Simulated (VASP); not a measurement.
Set up this calculation in VASP 6.6.1, as the native input.

* Task: single point
* Functional: PBE
* Potentials or basis: VASP PAW PBE potentials, release 64 (Y_sv, Re)
* Cutoff: 520 eV
* k mesh: 8 × 8 × 8
* Occupations: gaussian, width 0.05 eV
* Spin: no spin polarisation
* Dipole correction: no
* Further INCAR settings: ALGO = Fast; EDIFF = 1e-06; NBANDS = 24

The structure of YRe3 lies in POSCAR:

```
YRe3
1.0
    4.1555071641      0.0000000000      0.0000000000
    0.0000000000      4.1143635288      0.0000000000
    0.0000000000      0.0000000000      4.1143635288
Y Re
1 3
Direct
    0.0000000000      0.0000000000      0.0000000000
    0.0000000000      0.5000000000      0.5000000000
    0.5000000000      0.5000000000      0.0000000000
    0.5000000000      0.0000000000      0.5000000000
```

These files were run (other wordings do the same):

INCAR

```
SYSTEM = YRe3
PREC     = Accurate       ! precision mode
ENCUT    = 520            ! plane-wave cutoff, eV
EDIFF    = 1E-6           ! SCF threshold, eV
ISMEAR   = 0              ! smearing method
SIGMA    = 0.05           ! smearing width, eV
LREAL    = .FALSE.        ! projectors in reciprocal space
LASPH    = .TRUE.         ! aspherical terms in the spheres
NELM     = 60             ! most SCF steps
ALGO     = Fast           ! electronic algorithm
ISIF     = 2              ! what is computed and relaxed
LWAVE    = .FALSE.        ! write WAVECAR
LCHARG   = .FALSE.        ! write CHGCAR
GGA      = PE             ! functional
NBANDS   = 24             ! bands
```

KPOINTS

```
Automatic mesh
0
G
  8 8 8
  0 0 0
```

Potentials or basis: VASP PAW PBE potentials, release 64 (Y_sv, Re).

The run is started by

```bash
$ cat potpaw_PBE.64/Y_sv/POTCAR potpaw_PBE.64/Re/POTCAR > POTCAR
$ mpirun -np 1 vasp_std > vasp.out
```

It gave:

```yaml
Pressure: -2.4 GPa
Band_gap_on_the_k_mesh: zero (bands 16 and 17 overlap by 2.08 eV)
```

Caveat: spin-orbit coupling is left out, which moves the levels of the heavy elements.

Wall time 100 s on 1 thread of Intel(R) Xeon(R) 6975P-C (Granite Rapids), with other jobs on the host, peak memory 0.28 GiB.
